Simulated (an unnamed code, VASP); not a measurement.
Given: the input of a run of VASP 6.6.1 on HPbNO4.

Contents of INCAR:

```
SYSTEM = HPbNO4
PREC     = Accurate       ! precision mode
ENCUT    = 600            ! plane-wave cutoff, eV
EDIFF    = 1E-6           ! SCF threshold, eV
ISMEAR   = -1             ! smearing method
SIGMA    = 0.05           ! smearing width, eV
LREAL    = .False.        ! projectors in reciprocal space
LASPH    = .True.         ! aspherical terms in the spheres
NELM     = 100            ! most SCF steps
ALGO     = Normal         ! electronic algorithm
ISIF     = 3              ! what is computed and relaxed
LWAVE    = .False.        ! write WAVECAR
LCHARG   = .False.        ! write CHGCAR
GGA      = PS             ! functional
IBRION   = 2              ! ionic algorithm
NSW      = 60             ! ionic steps
EDIFFG   = -0.01          ! ionic threshold
```

Contents of KPOINTS:

```
Automatic mesh
0
Gamma
  5 5 3
  0 0 0
```

The input POSCAR:

```
HPbNO4
1.0
    4.1992300000      0.1111700000      0.1681700000
    1.9160000000      3.8913200000      0.1256800000
    1.7608500000      1.2525900000      6.3726600000
H Pb N O
1 1 1 4
Direct
    0.8914500000      0.6820200000      0.6279600000
    0.1442600000      0.9287200000      0.8835200000
    0.2567000000      0.2886100000      0.3017100000
    0.8310800000      0.6505600000      0.7840500000
    0.3869400000      0.2238000000      0.1129500000
    0.3110400000      0.0357600000      0.4585600000
    0.0772600000      0.6063300000      0.3227500000
```

Potentials or basis: VASP PAW PBE potentials, release 64 (H, Pb_d, N, O).

Run with:

```console
$ cat potpaw_PBE.64/H/POTCAR potpaw_PBE.64/Pb_d/POTCAR potpaw_PBE.64/N/POTCAR potpaw_PBE.64/O/POTCAR > POTCAR
$ mpirun -np 1 vasp_std > vasp.out
```

Task: Set up the same calculation for the unnamed code. Potentials there: unnamed-code PAW.

Result: As run (the cutoff follows the program's own potentials):

File input.yaml:

```yaml
crystal:
  lattice:
    - [4.19923, 0.11117, 0.16817]
    - [1.916, 3.89132, 0.12568]
    - [1.76085, 1.25259, 6.37266]
  atoms:
    - { symbol: H, position: [0.89145, 0.68202, 0.62796] }
    - { symbol: Pb, position: [0.14426, 0.92872, 0.88352] }
    - { symbol: "N", position: [0.2567, 0.28861, 0.30171] }
    - { symbol: O, position: [0.83108, 0.65056, 0.78405] }
    - { symbol: O, position: [0.38694, 0.2238, 0.11295] }
    - { symbol: O, position: [0.31104, 0.03576, 0.45856] }
    - { symbol: O, position: [0.07726, 0.60633, 0.32275] }
hamiltonian:
  xc: pbesol
  pseudopotentials: { kind: paw }
kpoints:
  mp_grid: { grid: [5, 5, 3] }
scf:
  occupations: { method: fermi_dirac, width: 0.05 }
output:
  forces: true
  stress: true
  eigenvalues: true
relax:
  f_tol: 0.01
  max_steps: 40
  cell: { stress_tol: 0.05 }
```

Potentials or basis: unnamed-code PAW.

Launch:

```console
$ dft run input.yaml --threads 8 --pin off --max-ram 20480MiB --backend cpu --events-out ev --progress --plain --runs-dir out
```

Both were run:

|  | VASP | unnamed code | unnamed code less VASP |
| --- | --- | --- | --- |
| gap on the k mesh at the Fermi level, each at its own relaxed structure (eV) | 2.56 | 2.70 | +0.136 |
| relaxed volume (Å³/atom) | 13.43 | 13.55 | +0.123 |
| relaxed length of the cell vector where the two differ most in proportion (Å) | 4.188 | 4.231 | +0.0428 |

VASP's potentials were made for PBE, not for PBEsol.

Spin-orbit coupling is off throughout. Noted on VASP's run: the standard files for N, O and F lose accuracy on very short bonds. Noted on the unnamed code's run: odd divisions of the mesh miss points on the zone boundary, where band edges often lie, so the gap on the mesh can be too wide; the plane-wave basis is chosen anew once the cell has moved, so the energies of steps on either side of that aren't comparable.

Cost of the runs:

|  | VASP | unnamed code |
| --- | --- | --- |
| wall time | not given | 61 s |
| run on | 1 core | 8 threads |
| processor | Intel Xeon Platinum 8559C (Emerald Rapids) | AMD EPYC 7R43 (Zen 3) |
| launch command | `mpirun -np 1 vasp_std > vasp.out` | `dft run input.yaml --threads 8 --pin off --max-ram 20480MiB --backend cpu --events-out ev --progress --plain --runs-dir out` |

Each time is that of a single run on a shared host, so it is rough. The unnamed code's time covers its whole relaxation, of 19 steps. The unnamed code was a development build. These times show the scale of the cost.
